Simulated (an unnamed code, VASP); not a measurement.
# One calculation of CsCl, two programs

Contents of POSCAR:

```
CsCl
1.0
    4.1368327747      0.0000000000      0.0000000000
    0.0000000000      4.1368327747      0.0000000000
    0.0000000000      0.0000000000      4.1368327747
Cs Cl
1 1
Direct
    0.0000000000      0.0000000000      0.0000000000
    0.5000000000      0.5000000000      0.5000000000
```

INCAR.step1

```
SYSTEM = CsCl
ALGO     = Normal         ! electronic algorithm
EDIFF    = 1E-5           ! SCF threshold, eV
ENCUT    = 400            ! plane-wave cutoff, eV
GGA      = PE             ! functional
GGA_COMPAT= .FALSE.      
ISIF     = 2              ! what is computed and relaxed
ISMEAR   = 0              ! smearing method
LASPH    = .TRUE.         ! aspherical terms in the spheres
LCHARG   = .FALSE.        ! write CHGCAR
LREAL    = .FALSE.        ! projectors in reciprocal space
LWAVE    = .TRUE.         ! write WAVECAR
NBANDS   = 15             ! bands
NELM     = 120            ! most SCF steps
PREC     = Accurate       ! precision mode
SIGMA    = 0.01           ! smearing width, eV
```

Contents of INCAR.step2:

```
SYSTEM = CsCl
AEXX     = 0.25           ! exact-exchange fraction
ALGO     = Normal         ! electronic algorithm
EDIFF    = 1E-6           ! SCF threshold, eV
ENCUT    = 400            ! plane-wave cutoff, eV
GGA      = PE             ! functional
GGA_COMPAT= .FALSE.      
ISIF     = 2              ! what is computed and relaxed
ISMEAR   = 0              ! smearing method
ISTART   = 1            
LASPH    = .TRUE.         ! aspherical terms in the spheres
LCHARG   = .FALSE.        ! write CHGCAR
LHFCALC  = .TRUE.         ! exact exchange
LREAL    = .FALSE.        ! projectors in reciprocal space
LWAVE    = .FALSE.        ! write WAVECAR
NBANDS   = 15             ! bands
NELM     = 120            ! most SCF steps
PREC     = Accurate       ! precision mode
PRECFOCK = Normal       
SIGMA    = 0.01           ! smearing width, eV
```

KPOINTS

```
k-points
0
G
  4 4 4
  0 0 0
```

Input for the unnamed code:

```yaml
crystal:
  lattice:
    - [4.1368327747, 0.0, 0.0]
    - [0.0, 4.1368327747, 0.0]
    - [0.0, 0.0, 4.1368327747]
  atoms:
    - { symbol: Cs, position: [0.0, 0.0, 0.0] }
    - { symbol: Cl, position: [0.5, 0.5, 0.5] }
kpoints:
  mp_grid: { grid: [4, 4, 4] }
  band_path:
    path: [[0.0, 0.0, 0.0], [0.0, 0.5, 0.0], [0.5, 0.5, 0.0], [0.5, 0.5, 0.5]]
    npoints: 1
hamiltonian:
  xc: pbe0
scf:
  occupations: { method: fixed }
  n_extra_bands: 4
output:
  forces: true
  stress: true
  eigenvalues: true
```

Alike in both runs: task single point; functional PBE0; k mesh 4 × 4 × 4; no spin polarisation.

|  | VASP | unnamed code |
| --- | --- | --- |
| version | VASP 6.6.1 | unnamed code |
| potentials or method | VASP PAW PBE potentials, release 64 (Cs_sv, Cl) | plane waves, PAW |
| plane-wave cutoff (eV) | 400 | 420 |
| occupations | gaussian, width 0.01 eV | fixed |
| valence electrons in the cell | 16 | 16 |

|  | VASP | unnamed code | unnamed code less VASP |
| --- | --- | --- | --- |
| gap on the k mesh at the Fermi level (eV) | 7.26 | 7.26 | -0.001 |
| pressure (GPa) | 0.3 | 0.4 | +0.07 |

The unnamed code's warnings: stress exchange threshold loose, stress scf threshold loose.

Neither program's run includes spin-orbit coupling.

Cost of the runs:

- unnamed code: 21 s of wall time on 2 threads of an Arm Neoverse V2, started by `dft run input.yaml --threads 2 --pin off --max-ram 2211MiB --backend cpu --events-out ev --progress --plain --runs-dir out`.

Each run was timed once on a shared host, so it is rough. A time includes anything else that the run computed. The unnamed code was a development build.
